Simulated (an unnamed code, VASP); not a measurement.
**Two plane-wave programs on HgTe**

POSCAR

```
HgTe
1.0
    0.0000000000      3.2568009036      3.2568009036
    3.2568009036      0.0000000000      3.2568009036
    3.2568009036      3.2568009036      0.0000000000
Hg Te
1 1
Direct
    0.0000000000      0.0000000000      0.0000000000
    0.7500000000      0.7500000000      0.7500000000
```

File INCAR.step1:

```
PREC = Accurate ; ENCUT = 520
EDIFF = 1E-5 ; ISMEAR = -1
SIGMA = 0.05 ; LREAL = F
LASPH = T ; NELM = 60
ALGO = Normal ; ISIF = 2
LWAVE = T ; LCHARG = F
NBANDS = 16 ; GGA = PE
```

Contents of INCAR.step2:

```
PREC = Accurate ; ENCUT = 520
EDIFF = 1E-7 ; ISMEAR = -1
SIGMA = 0.05 ; LREAL = F
LASPH = T ; NELM = 60
ALGO = Normal ; ISIF = 2
LWAVE = F ; LCHARG = F
METAGGA = R2SCAN ; LHFCALC = T
AEXX = 0.5 ; LMIXTAU = T
PRECFOCK = Normal ; NBANDS = 16
ISTART = 1
```

The input KPOINTS:

```
Automatic mesh
0
Gamma
  4 4 4
```

File input.yaml:

```yaml
crystal:
  lattice:
    - [0.0, 3.2568009036, 3.2568009036]
    - [3.2568009036, 0.0, 3.2568009036]
    - [3.2568009036, 3.2568009036, 0.0]
  atoms:
    - { symbol: Hg, position: [0.0, 0.0, 0.0] }
    - { symbol: Te, position: [0.75, 0.75, 0.75] }
hamiltonian:
  xc: r2scan50
  pseudopotentials: { kind: paw }
kpoints:
  mp_grid: { grid: [4, 4, 4] }
scf:
  occupations: { method: fermi_dirac, width: 0.05 }
output:
  forces: true
  stress: true
  eigenvalues: true
```

Alike in both runs: task single point; functional r2SCAN50; k mesh 4 × 4 × 4; occupations fermi-dirac, width 0.05 eV; no spin polarisation.

|  | VASP | unnamed code |
| --- | --- | --- |
| version | VASP 6.6.1 | unnamed code |
| potentials or method | VASP PAW PBE potentials, release 64 (Hg, Te) | unnamed-code PAW |
| plane-wave cutoff (eV) | 520 | 500 |
| valence electrons in the cell | 18 | 36 |

VASP gave:

```
gap on the k mesh at the Fermi level (eV) : 2.02
least direct gap on the mesh (eV)         : 2.02
pressure (GPa)                            : -1.1
```

Q: Estimate the unnamed code's values.

A: gap on the k mesh at the Fermi level (eV): 2.10; least direct gap on the mesh (eV): 2.10; pressure (GPa): -0.6.

VASP's potentials were made for PBE, not for r2SCAN50. With one functional, cell and mesh, what is left measures potentials, basis and numerics. VASP's potentials hold 18 valence electrons a cell and the unnamed code's 36, so a difference there can come from the potentials and not from the codes.

Neither program's run includes spin-orbit coupling.

How long it took:

|  | VASP | unnamed code |
| --- | --- | --- |
| wall time | not given | 18 s |
| run on | 1 core | 2 threads |
| processor | AMD EPYC 7R13 (Zen 3) | Intel Xeon 6975P-C (Granite Rapids) |
| launch command | `mpirun -np 1 vasp_std > vasp.out` | `dft run input.yaml --threads 2 --pin off --max-ram 5632MiB --backend cpu --events-out ev --progress --plain --runs-dir out` |

Each run was timed once on a host shared with other jobs, which can slow it. A time includes anything else that the run computed. The unnamed code was a development build.
